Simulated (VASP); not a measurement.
Input of a VASP 6.6.1 run:

INCAR

```
SYSTEM = Hf
  PREC = Accurate
  ENCUT = 400
  EDIFF = 1E-6
  ISMEAR = 1
  SIGMA = 0.1
  LREAL = .False.
  LASPH = .True.
  NELM = 120
  ALGO = Normal
  ISIF = 2
  LWAVE = .False.
  LCHARG = .False.
  LDIPOL = .True.
  IDIPOL = 3
  DIPOL = 0.5 0.5 0.371
  GGA = PS
  IVDW = 13
  NBANDS = 22
  GGA_COMPAT = .False.
  NELMDL = -8
```

The input KPOINTS:

```
regular mesh
0
Gamma
  12 12 1
  0 0 0
```

File POSCAR:

```
Hf
1.0
    3.2499153270      0.0000000000      0.0000000000
   -1.6249576635      2.8145092333      0.0000000000
    0.0000000000      0.0000000000     25.2353358411
Hf
3
Direct
    0.6666666667      0.3333333333      0.2773888188
    0.3333333333      0.6666666667      0.3699107866
    0.6666666667      0.3333333333      0.4663426861
```

Potentials or basis: VASP PAW PBE potentials, release 64 (Hf_pv).

Command:

```sh
$ cat potpaw_PBE.64/Hf_pv/POTCAR > POTCAR
$ mpirun -np 1 vasp_std > vasp.out
```

Q: What does it give for the largest force?

A: 0.406 eV/Å.

Q: Predict the dispersion energy per atom.

A: -0.073 eV.

Forces on the atoms (eV/Å):
```
Hf   0.000  0.000 -0.019
Hf   0.000  0.000  0.406
Hf   0.000  0.000 -0.387
```

Caveat: the PAW data sets were made with another functional, which shifts forces and pressure a little.

Cost: the PBEsol+D4 single point behind this (3 atoms in its input) needed 3 min on one MPI rank of Intel Xeon (Emerald Rapids). The host was shared with other jobs, which can slow a run.
